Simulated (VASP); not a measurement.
Here is a VASP 6.6.1 calculation.

Contents of INCAR:

```
PREC     = Accurate       # precision mode
ENCUT    = 600            # plane-wave cutoff, eV
EDIFF    = 1E-7           # SCF threshold, eV
ISMEAR   = 0              # smearing method
SIGMA    = 0.02           # smearing width, eV
LREAL    = F              # projectors in reciprocal space
LASPH    = T              # aspherical terms in the spheres
NELM     = 120            # most SCF steps
ALGO     = Normal         # electronic algorithm
ISIF     = 3              # what is computed and relaxed
LWAVE    = F              # write WAVECAR
LCHARG   = F              # write CHGCAR
IBRION   = 2              # ionic algorithm
NSW      = 100            # ionic steps
EDIFFG   = -0.002         # ionic threshold
GGA_COMPAT= F            
NELMIN   = 4
```

File KPOINTS:

```
Automatic mesh
0
Gamma
  12 12 12
```

Contents of POSCAR:

```
C
1.0
    0.0000000000      1.7660493903      1.7660493903
    1.7660493903      0.0000000000      1.7660493903
    1.7660493903      1.7660493903      0.0000000000
C
2
Direct
    0.5000000000      0.5000000000      0.5000000000
    0.7500000000      0.7500000000      0.7500000000
```

Potentials or basis: VASP PAW LDA potentials, release 64 (C).

The run is started by

```sh
$ cat potpaw_LDA.64/C/POTCAR > POTCAR
$ mpirun -np 1 vasp_std > vasp.out
```

Q: Estimate the band gap on the k mesh.

A: 4.19 eV (least direct gap 5.62 eV).

Q: What does it give for the space group after relaxing (to 0.1 Å)?

A: Fd-3m (No. 227).

Q: Predict the relaxed cell.

A: a = 2.499 Å, b = 2.499 Å, c = 2.499 Å, α = 60.00°, β = 60.00°, γ = 60.00°.

Final structure:
```yaml
crystal:
  lattice:
    - [0.00000, 1.76692, 1.76692]
    - [1.76692, 0.00000, 1.76692]
    - [1.76692, 1.76692, 0.00000]
  atoms:
    - { symbol: C, position: [0.50000, 0.50000, 0.50000] }
    - { symbol: C, position: [0.75000, 0.75000, 0.75000] }
```

A k mesh can miss the band edges.

The LDA cell relaxation behind this (2 atoms in its input) needed 7.9 s of wall time on one MPI rank of Intel Xeon 8481C. The host was shared, so the time is rough.
